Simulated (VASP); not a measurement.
# SrCl2 (Fm-3m) in VASP: a series of runs

Runs on SrCl2. Level: PBE. Tasks: single point, relaxation of cell and atoms.

All numbers are computed with VASP 6.6.1; they aren't measurements. Logs are shortened: lines on timing, memory, paths and dates and some standing lists are left out, and cuts for length are marked.

## 1. The cell of the first run

It takes space group Fm-3m (No. 225, cubic). Conventional cell: a = 7.039 Å, b = 7.039 Å, c = 7.039 Å, α = 90.00°, β = 90.00°, γ = 90.00°. Within 4.0 Å of Sr (site symmetry m-3m) lie 8 Cl at 3.05 Å. Within 4.0 Å of Cl (site symmetry -43m) lie 4 Sr at 3.05 Å and 6 Cl at 3.52 Å.

## 2. Single point, PBE

Input file INCAR:

```
PREC = Accurate
ENCUT = 500
EDIFF = 1E-6
ISMEAR = -1
SIGMA = 0.1
LREAL = False
LASPH = True
NELM = 120
ALGO = Normal
ISIF = 2
LWAVE = False
LCHARG = True
GGA = PE
LELF = True
LVHAR = True
NBANDS = 19
GGA_COMPAT = False
```

Input file KPOINTS:

```
Automatic mesh
0
Gamma
  5 5 5
```

Input file POSCAR:

```
SrCl2
1.0
    0.0000000000      3.5196609953      3.5196609953
    3.5196609953      0.0000000000      3.5196609953
    3.5196609953      3.5196609953      0.0000000000
Sr Cl
1 2
Direct
    0.0000000000      0.0000000000      0.0000000000
    0.2500000000      0.2500000000      0.2500000000
    0.7500000000      0.7500000000      0.7500000000
```

Potentials or basis: VASP PAW PBE potentials, release 64 (Sr_sv, Cl).

Command:

```
> cat potpaw_PBE.64/Sr_sv/POTCAR potpaw_PBE.64/Cl/POTCAR > POTCAR
> mpirun -np 1 vasp_std > vasp.out
```

OUTCAR:

```text
PREC = Accurate
   ENCUT = 500
   EDIFF = 1E-6
   ISMEAR = -1
   LREAL = False
   LASPH = True
   NELM = 120
   ISIF = 2
   GGA = PE

 ion  position               nearest neighbor table
   1  0.000  0.000  0.000-   3 3.05   3 3.05   3 3.05   2 3.05   2 3.05   2 3.05   3 3.05   2 3.05

   2  0.250  0.250  0.250-   1 3.05   1 3.05   1 3.05   1 3.05
   3  0.750  0.750  0.750-   1 3.05   1 3.05   1 3.05   1 3.05

  LATTYP: Found a face centered cubic cell.
 ALAT       =     7.0393219906

  Lattice vectors:

 A1 = (   0.0000000000,   3.5196609953,   3.5196609953)
 A2 = (   3.5196609953,   0.0000000000,   3.5196609953)
 A3 = (   3.5196609953,   3.5196609953,   0.0000000000)

Analysis of symmetry for initial positions (statically):
=====================================================================
 Subroutine PRICEL returns:
 Original cell was already a primitive cell.

 Routine SETGRP: Setting up the symmetry group for a
 face centered cubic supercell.

 Subroutine GETGRP returns: Found 48 space group operations
 (whereof 48 operations were pure point group operations)
 out of a pool of 48 trial point group operations.

The static configuration has the point symmetry O_h .

Analysis of symmetry for dynamics (positions and initial velocities):
=====================================================================
 Subroutine PRICEL returns:
 Original cell was already a primitive cell.

 Routine SETGRP: Setting up the symmetry group for a
 face centered cubic supercell.

 Subroutine GETGRP returns: Found 48 space group operations
 (whereof 48 operations were pure point group operations)
 out of a pool of 48 trial point group operations.

The dynamic configuration has the point symmetry O_h .

 Subroutine INISYM returns: Found 48 space group operations
 (whereof 48 operations are pure point group operations),
 and found     1 'primitive' translations

----------------------------------------------------------------------------------------

                                     Primitive cell

  volume of cell :      87.2032

  direct lattice vectors                    reciprocal lattice vectors
     0.000000000  3.519660995  3.519660995    -0.142059136  0.142059136  0.142059136
     3.519660995  0.000000000  3.519660995     0.142059136 -0.142059136  0.142059136
     3.519660995  3.519660995  0.000000000     0.142059136  0.142059136 -0.142059136

  length of vectors
     4.977552315  4.977552315  4.977552315     0.246053641  0.246053641  0.246053641

  position of ions in fractional coordinates (direct lattice)
     0.000000000  0.000000000  0.000000000
     0.250000000  0.250000000  0.250000000
     0.750000000  0.750000000  0.750000000

  ion indices of the primitive-cell ions
   primitive index   ion index
                 1           1
                 2           2
                 3           3

----------------------------------------------------------------------------------------

 KPOINTS: Automatic mesh

Automatic generation of k-mesh.
 Grid dimensions read from file:
 generate k-points for:    5    5    5

 Generating k-lattice:

  Cartesian coordinates                     Fractional coordinates (reciprocal lattice)
    -0.028411827  0.028411827  0.028411827     0.200000000  0.000000000  0.000000000
     0.028411827 -0.028411827  0.028411827     0.000000000  0.200000000  0.000000000
     0.028411827  0.028411827 -0.028411827     0.000000000  0.000000000  0.200000000

  Length of vectors
     0.049210728  0.049210728  0.049210728

  Shift w.r.t. Gamma in fractional coordinates (k-lattice)
     0.000000000  0.000000000  0.000000000

 Subroutine IBZKPT returns following result:
 ===========================================

 Found     10 irreducible k-points:

 Following reciprocal coordinates:
            Coordinates               Weight
  0.000000  0.000000  0.000000      1.000000
  0.200000  0.000000  0.000000      8.000000
  0.400000  0.000000  0.000000      8.000000
  0.200000  0.200000  0.000000      6.000000
  0.400000  0.200000  0.000000     24.000000
 -0.400000  0.200000  0.000000     24.000000
 -0.200000  0.200000  0.000000     12.000000
  0.400000  0.400000  0.000000      6.000000
 -0.400000  0.400000  0.000000     12.000000
 -0.400000  0.400000  0.200000     24.000000
   k-points           NKPTS =     10   k-points in BZ     NKDIM =     10   number of bands    NBANDS=     19
   number of dos      NEDOS =    301   number of ions     NIONS =      3
   total plane-waves  NPLWV =  46656
   dimension x,y,z NGX =    36 NGY =   36 NGZ =   36
   dimension x,y,z NGXF=    72 NGYF=   72 NGZF=   72
   ions per type =               1   2
   NGX,Y,Z   is equivalent  to a cutoff of  12.02, 12.02, 12.02 a.u.
   NGXF,Y,Z  is equivalent  to a cutoff of  24.05, 24.05, 24.05 a.u.
 SYSTEM =  unknown system
   PREC   = accura    normal or accurate (medium, high low for compatibility)
   ISTART =      0    job   : 0-new  1-cont  2-samecut
   ICHARG =      2    charge: 1-file 2-atom 10-const
   ISPIN  =      1    spin polarized calculation?
   LNONCOLLINEAR =      F non collinear calculations
   LSORBIT =      F    spin-orbit coupling
   LASPH  =      T    aspherical Exc in radial PAW
   ENCUT  =  500.0 eV  36.75 Ry    6.06 a.u.   9.08  9.08  9.08*2*pi/ulx,y,z
   NELM   =    120;   NELMIN=  2; NELMDL= -5     # of ELM steps
   EDIFF  = 0.1E-05   stopping-criterion for ELM
   LREAL  =      F    real-space projection
   EDIFFG = 0.1E-04   stopping-criterion for IOM
   NSW    =      0    number of steps for IOM
   IBRION =     -1    ionic relax: 0-MD 1-quasi-New 2-CG
   NFREE  =      0    steps in history (QN), initial steepest desc. (CG)
   ISIF   =      2    stress and relaxation
   ISYM   =      2    0-nonsym 1-usesym 2-fastsym
   POTIM  = 0.5000    time-step for ionic-motion
   TEBEG  =    0.0;   TEEND  =   0.0 temperature during run
   PSTRESS=    0.0 pullay stress
   NELECT =      24.0000    total number of electrons
   NUPDOWN=      -1.0000    fix difference up-down
   EMIN   =  10.00;   EMAX   =-10.00  energy-range for DOS
   EFERMI =   0.00;   METHOD = LEGACY
   ISMEAR =    -1;   SIGMA  =   0.10  broadening in eV -4-tet -1-fermi 0-gaus
   EFERMI_NEDOS =   21; number of points for ismear=-14 and -15
   IALGO  =     38    algorithm
   IMIX   =      4    mixing-type and parameters
     AMIX     =   0.40;   BMIX     =  1.00
     AMIX_MAG =   1.60;   BMIX_MAG =  1.00
  volume/ion in A,a.u.               =      29.07       196.16
  Fermi-wavevector in a.u.,A,eV,Ry     =   1.064881  2.012333 15.428619  1.133972
  Thomas-Fermi vector in A             =   2.200414
   LORBIT       =      0    0 simple, 1 ext, 2 COOP (PROOUT), +10 PAW based schemes
   GGA     = PE    functional components
   LHFCALC =     F    Hartree Fock is set to
   AEXX    =    0.0000 exact exchange contribution
   IVDW    =     0    specifies the selected vdW correction
   LEPSILON=     F    determine dielectric tensor
   LRPA    =     F    only Hartree local field effects (RPA)
 non-spin polarized calculation
  energy-cutoff  :      500.00
  volume of cell :       87.20
 maximum number of plane-waves:      2229
   NGX = 19   NGY = 19   NGZ = 19

 number of electron      24.0000002 magnetization

 Free energy of the ion-electron system (eV)
  ---------------------------------------------------
  ext. energy  EPLUGINS =         0.00000000
  ---------------------------------------------------
  free energy    TOTEN  =       -12.79109533 eV

  energy without entropy =      -12.79109533  energy(sigma->0) =      -12.79109533

 E-fermi :   2.1462     XC(G=0):  -8.1681

 val. band max:       -0.0868780772   @ k =  -0.4000   0.4000   0.0000
 cond. band min:       5.2143301622   @ k =   0.0000   0.0000   0.0000
 fundamental gap:      5.3012082394
 Fermi energy:         2.1462168689

 k-point     1 :       0.0000    0.0000    0.0000
  band No.  band energies     occupation
      1     -32.9971      2.00000
      2     -14.9772      2.00000
      3     -14.9772      2.00000
      4     -14.9772      2.00000
      5     -13.2441      2.00000
      6     -12.4476      2.00000
[... 11 lines left out ...]
     18       8.9692      0.00000
     19       9.1337      0.00000

 k-point     2 :       0.2000    0.0000    0.0000
  band No.  band energies     occupation
      1     -32.9962      2.00000
      2     -15.0732      2.00000
      3     -14.9813      2.00000
      4     -14.9813      2.00000
      5     -13.0676      2.00000
      6     -12.5190      2.00000
[... 11 lines left out ...]
     18       8.5757      0.00000
     19       9.6069      0.00000

 k-point     3 :       0.4000    0.0000    0.0000
  band No.  band energies     occupation
      1     -32.9947      2.00000
      2     -15.1978      2.00000
      3     -14.9880      2.00000
      4     -14.9880      2.00000
      5     -12.8784      2.00000
      6     -12.5583      2.00000
[... 11 lines left out ...]
     18       8.4595      0.00000
     19       8.5377      0.00000

 k-point     4 :       0.2000    0.2000    0.0000
  band No.  band energies     occupation
      1     -32.9958      2.00000
      2     -15.0956      2.00000
      3     -14.9870      2.00000
      4     -14.9870      2.00000
      5     -13.0008      2.00000
      6     -12.5492      2.00000
[... 11 lines left out ...]
     18       8.6154      0.00000
     19       8.7572      0.00000

 k-point     5 :       0.4000    0.2000    0.0000
  band No.  band energies     occupation
      1     -32.9945      2.00000
      2     -15.1801      2.00000
      3     -15.0193      2.00000
      4     -14.9942      2.00000
      5     -12.7921      2.00000
      6     -12.6189      2.00000
[... 11 lines left out ...]
     18       8.3678      0.00000
     19       9.4070      0.00000

 k-point     6 :      -0.4000    0.2000    0.0000
  band No.  band energies     occupation
      1     -32.9940      2.00000
      2     -15.1825      2.00000
      3     -15.0632      2.00000
      4     -14.9929      2.00000
      5     -12.7682      2.00000
      6     -12.5895      2.00000
[... 11 lines left out ...]
     18       8.6696      0.00000
     19       9.1593      0.00000

 k-point     7 :      -0.2000    0.2000    0.0000
  band No.  band energies     occupation
      1     -32.9950      2.00000
      2     -15.1363      2.00000
      3     -15.0269      2.00000
      4     -14.9850      2.00000
      5     -12.8718      2.00000
      6     -12.5928      2.00000
[... 11 lines left out ...]
     18       8.6048      0.00000
     19       9.7401      0.00000

 k-point     8 :       0.4000    0.4000    0.0000
  band No.  band energies     occupation
      1     -32.9939      2.00000
      2     -15.2461      2.00000
      3     -15.0030      2.00000
      4     -15.0030      2.00000
      5     -12.7040      2.00000
      6     -12.6319      2.00000
[... 11 lines left out ...]
     18       7.9478      0.00000
     19       9.6643      0.00000

 k-point     9 :      -0.4000    0.4000    0.0000
  band No.  band energies     occupation
      1     -32.9936      2.00000
      2     -15.2237      2.00000
      3     -15.0579      2.00000
      4     -15.0022      2.00000
      5     -12.7035      2.00000
      6     -12.5935      2.00000
[... 11 lines left out ...]
     18       9.2978      0.00000
     19       9.4829      0.00000

 k-point    10 :      -0.4000    0.4000    0.2000
  band No.  band energies     occupation
      1     -32.9937      2.00000
      2     -15.1778      2.00000
      3     -15.0911      2.00000
      4     -15.0016      2.00000
      5     -12.6584      2.00000
      6     -12.6575      2.00000
[... 11 lines left out ...]
     18       8.9593      0.00000
     19       9.9129      0.00000

------------------------ aborting loop because EDIFF is reached ----------------------------------------

  FORCE on cell =-STRESS in cart. coord.  units (eV):
  Direction    XX          YY          ZZ          XY          YZ          ZX
  --------------------------------------------------------------------------------------
  -------------------------------------------------------------------------------------
  Total        0.0463589      0.0463589      0.0463589     -0.0000000      0.0000000      0.0000000
  in kB        0.8517478      0.8517478      0.8517478     -0.0000000      0.0000000      0.0000000
  external PRESSURE =       0.8517478 kB  Pullay stress =       0.0000000 kB

 VOLUME and BASIS-vectors are now :
 -----------------------------------------------------------------------------
  energy-cutoff  :      500.00
  volume of cell :       87.20
      direct lattice vectors                 reciprocal lattice vectors
     0.000000000  3.519660995  3.519660995    -0.142059136  0.142059136  0.142059136
     3.519660995  0.000000000  3.519660995     0.142059136 -0.142059136  0.142059136
     3.519660995  3.519660995  0.000000000     0.142059136  0.142059136 -0.142059136

 POSITION                                       TOTAL-FORCE (eV/Angst)
 -----------------------------------------------------------------------------------
      0.00000      0.00000      0.00000         0.000000     -0.000000     -0.000000
      1.75983      1.75983      1.75983        -0.000000     -0.000000     -0.000000
      5.27949      5.27949      5.27949         0.000000      0.000000      0.000000
 -----------------------------------------------------------------------------------
    total drift:                                0.000000      0.000000      0.000000

  FREE ENERGIE OF THE ION-ELECTRON SYSTEM (eV)
  ---------------------------------------------------
  free  energy   TOTEN  =       -12.7910953303 eV

  energy  without entropy=      -12.7910953301  energy(sigma->0) =      -12.79109533
```

Wall time 14 s (1 thread of Intel Xeon 8481C, shared host); peak memory 0.21 GiB.

Results:

| Item | Value |
| --- | --- |
| Free energy | -12.7911 eV |
| Pressure | 0.1 GPa |
| Band gap on the k mesh | 5.30 eV (least direct gap 5.56 eV) |

Levels at points of the mesh, in eV from the valence-band top:
```
           k point  band 8  band 9  band 10  band 11  band 12  band 13  band 14  band 15  band 16  band 17
(0.00, 0.00, 0.00)   -1.97   -1.97    -0.26    -0.26    -0.26     5.30     6.17     6.17     9.06     9.06
```

Caveat: an odd mesh through Γ misses points on the zone boundary, where band edges can lie.

## 3. Relaxation of cell and atoms, PBE

This run uses another cell than the first one, of 28.75 Å³/atom.

Input file INCAR:

```
PREC = Accurate
ENCUT = 500
EDIFF = 1E-7
ISMEAR = -1
SIGMA = 0.1
LREAL = False
LASPH = True
NELM = 120
ALGO = Normal
ISIF = 3
LWAVE = False
LCHARG = False
GGA = PE
IBRION = 2
NSW = 60
EDIFFG = -0.01
GGA_COMPAT = False
NELMIN = 4
```

Input file KPOINTS:

```
regular mesh
0
Gamma
  5 5 5
```

Input file POSCAR:

```
SrCl2
1.0
    0.0000000000      3.5066820000      3.5066820000
    3.5066820000      0.0000000000      3.5066820000
    3.5066820000      3.5066820000      0.0000000000
Sr Cl
1 2
Direct
    0.0000000000      0.0000000000      0.0000000000
    0.2500000000      0.2500000000      0.2500000000
    0.7500000000      0.7500000000      0.7500000000
```

Potentials or basis: VASP PAW PBE potentials, release 64 (Sr_sv, Cl).

Command:

```
> cat potpaw_PBE.64/Sr_sv/POTCAR potpaw_PBE.64/Cl/POTCAR > POTCAR
> mpirun -np 1 vasp_std > vasp.out
```

Wall time 28 s (1 thread of Intel Xeon 8481C, shared host); peak memory 0.22 GiB.

Results (log left out):

| Property | Result |
| --- | --- |
| Free energy | -12.7906 eV |
| Relaxed volume | 29.10 Å³/atom |
| Relaxed cell | a = 4.979 Å, b = 4.979 Å, c = 4.979 Å, α = 60.00°, β = 60.00°, γ = 60.00° |
| Space group after relaxing (to 0.1 Å) | Fm-3m (No. 225) |
| Energy gained by relaxing | 0.6 meV/atom |
| Ionic steps | 2 |
| Pressure after relaxing | 0.0 GPa |
| Band gap on the k mesh | 5.30 eV (least direct gap 5.56 eV) |

Step by step:
```tsv
step	energy change (eV)	largest force (eV/Å)	pressure (GPa)	volume (Å³)
1	0.0000	0.0000	0.47	86.24
2	-0.0017	0.0000	0.04	87.30
```

Final structure:
```
Sr Cl
1.0
     0.00000    3.52101    3.52101
     3.52101    0.00000    3.52101
     3.52101    3.52101    0.00000
Sr Cl
1 2
Direct
  0.00000 0.00000 0.00000
  0.25000 0.25000 0.25000
  0.75000 0.75000 0.75000
```

Levels at points of the mesh, in eV from the valence-band top:
```csv
k point,band 8,band 9,band 10,band 11,band 12,band 13,band 14,band 15,band 16
"(0.00, 0.00, 0.00)",-1.96,-1.96,-0.26,-0.26,-0.26,5.30,6.17,6.17,9.05
```

Caveat: an odd mesh through Γ misses points on the zone boundary, where band edges can lie.
